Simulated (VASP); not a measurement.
Set up this calculation in VASP 6.6.1, as the native input.

| Item | Value |
| --- | --- |
| Task | single point |
| Functional | PBE |
| Dispersion | D3(BJ) |
| Potentials or basis | VASP PAW PBE potentials, release 64 (B, N) |
| Cutoff | 520 eV |
| k mesh | 12 × 12 × 1 |
| Occupations | gaussian, width 0.02 eV |
| Spin | no spin polarisation |
| Dipole correction | yes |
| Further INCAR settings | ALGO = Normal; EDIFF = 1e-06; NBANDS = 11; NELMDL = -8 |

The structure of BN lies in POSCAR:

```
BN
1.0
    2.5620000000      0.0000000000      0.0000000000
   -1.2810000000      2.2187570845      0.0000000000
    0.0000000000      0.0000000000     28.0000000000
B N
1 1
Direct
    0.3333333333      0.6666666667      0.5153035714
    0.6666666667      0.3333333333      0.4846964286
```

These files were run (other wordings do the same):

INCAR

```
PREC     = Accurate       # precision mode
ENCUT    = 520            # plane-wave cutoff, eV
EDIFF    = 1E-6           # SCF threshold, eV
ISMEAR   = 0              # smearing method
SIGMA    = 0.02           # smearing width, eV
LREAL    = F              # projectors in reciprocal space
LASPH    = T              # aspherical terms in the spheres
NELM     = 120            # most SCF steps
ALGO     = Normal         # electronic algorithm
ISIF     = 2              # what is computed and relaxed
LWAVE    = F              # write WAVECAR
LCHARG   = F              # write CHGCAR
LDIPOL   = T            
IDIPOL   = 3            
DIPOL    = 0.5 0.5 0.500
GGA      = PE             # functional
IVDW     = 12             # dispersion correction
NBANDS   = 11             # bands
GGA_COMPAT= F            
NELMDL   = -8
```

KPOINTS

```
Automatic mesh
0
Gamma
  12 12 1
```

Potentials or basis: VASP PAW PBE potentials, release 64 (B, N).

Run with:

```console
$ cat potpaw_PBE.64/B/POTCAR potpaw_PBE.64/N/POTCAR > POTCAR
$ mpirun -np 1 vasp_std > vasp.out
```

Results of the run:

| Property | Result |
| --- | --- |
| Largest force | 9.493 eV/Å |
| Band gap on the k mesh | zero (band 4 reaches -3.68 eV, above the bottom of band 5 at -4.30 eV) |
| Dispersion energy per atom | -0.072 eV |

It took 42 s on 1 thread of Intel(R) Xeon(R) 6975P-C (Granite Rapids) (shared host), peak memory 0.27 GiB.
